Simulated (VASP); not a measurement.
Crystal: Ca2TiAlC6N6.

```
Ca Ti Al C N
1.0
     0.00000    5.07500    5.07500
     5.07500    0.00000    5.07500
     5.07500    5.07500    0.00000
Ca Ti Al C N
2 1 1 6 6
Direct
  0.25000 0.25000 0.25000
  0.75000 0.75000 0.75000
  0.50000 0.50000 0.50000
  0.00000 0.00000 0.00000
  0.81527 0.18473 0.18473
  0.18473 0.81527 0.18473
  0.18473 0.18473 0.81527
  0.18473 0.81527 0.81527
  0.81527 0.18473 0.81527
  0.81527 0.81527 0.18473
  0.70000 0.30000 0.30000
  0.30000 0.70000 0.30000
  0.30000 0.30000 0.70000
  0.30000 0.70000 0.70000
  0.70000 0.30000 0.70000
  0.70000 0.70000 0.30000
```

* Program: VASP 6.6.1
* Task: relaxation of cell and atoms
* Functional: PBE
* Potentials or basis: VASP PAW PBE potentials, release 64 (Ca_sv, Ti_sv, Al, C, N)
* Cutoff: 600 eV
* k mesh: 4 × 4 × 4
* Occupations: gaussian, width 0.1 eV
* Spin: collinear spin
* Starting moments: [0.0, 0.0, 1.0, 0.0, 0.0, 0.0, 0.0, 0.0, 0.0, 0.0, 0.0, 0.0, 0.0, 0.0, 0.0, 0.0] μB

At the start: pressure 10.5 GPa; volume 16.34 Å³/atom.

Question: Where does the relaxation end?

Answer: Over 14 steps the energy falls by 87.6 meV/atom and the volume is 18.21 Å³/atom (+11.4 %); space group Fm-3m (No. 225, to 0.1 Å) before and after; moment 0.00 μB per cell.

Step by step:
```csv
step,energy change (eV),largest force (eV/Å),pressure (GPa),volume (Å³)
1,0.0000,3.0099,10.48,261.42
2,6.5505,10.2316,-13.23,303.96
3,-0.3706,3.6061,3.04,268.48
4,-0.3852,3.1783,3.92,267.43
5,-1.3347,0.2659,-2.15,302.31
6,-1.3664,0.6475,-1.46,296.30
7,-1.0707,3.5223,4.55,288.15
8,-1.3806,0.3079,-0.49,294.81
9,-1.3959,0.1223,-0.14,292.34
10,-1.3991,0.1350,0.11,290.68
11,-1.3978,0.3311,0.59,290.54
12,-1.3998,0.1197,0.29,290.63
13,-1.4011,0.0679,0.22,290.90
14,-1.4018,0.0107,0.10,291.31
```

Final structure:
```yaml
crystal:
  lattice:
    - [0.00000, 5.26146, 5.26146]
    - [5.26146, 0.00000, 5.26146]
    - [5.26146, 5.26146, 0.00000]
  atoms:
    - { symbol: Ca, position: [0.25000, 0.25000, 0.25000] }
    - { symbol: Ca, position: [0.75000, 0.75000, 0.75000] }
    - { symbol: Ti, position: [0.50000, 0.50000, 0.50000] }
    - { symbol: Al, position: [0.00000, 0.00000, 0.00000] }
    - { symbol: C, position: [0.80593, 0.19407, 0.19407] }
    - { symbol: C, position: [0.19407, 0.80593, 0.19407] }
    - { symbol: C, position: [0.19407, 0.19407, 0.80593] }
    - { symbol: C, position: [0.19407, 0.80593, 0.80593] }
    - { symbol: C, position: [0.80593, 0.19407, 0.80593] }
    - { symbol: C, position: [0.80593, 0.80593, 0.19407] }
    - { symbol: N, position: [0.69243, 0.30757, 0.30757] }
    - { symbol: N, position: [0.30757, 0.69243, 0.30757] }
    - { symbol: N, position: [0.30757, 0.30757, 0.69243] }
    - { symbol: N, position: [0.30757, 0.69243, 0.69243] }
    - { symbol: N, position: [0.69243, 0.30757, 0.69243] }
    - { symbol: N, position: [0.69243, 0.69243, 0.30757] }
```

Run time: the PBE cell relaxation behind this (16 atoms in its input) needed 43 min of wall time on 2 MPI ranks of Intel Xeon 6975P-C (Granite Rapids). Command: `mpirun -np 2 vasp_std > vasp.out`. The host was shared with other jobs, which can slow a run.
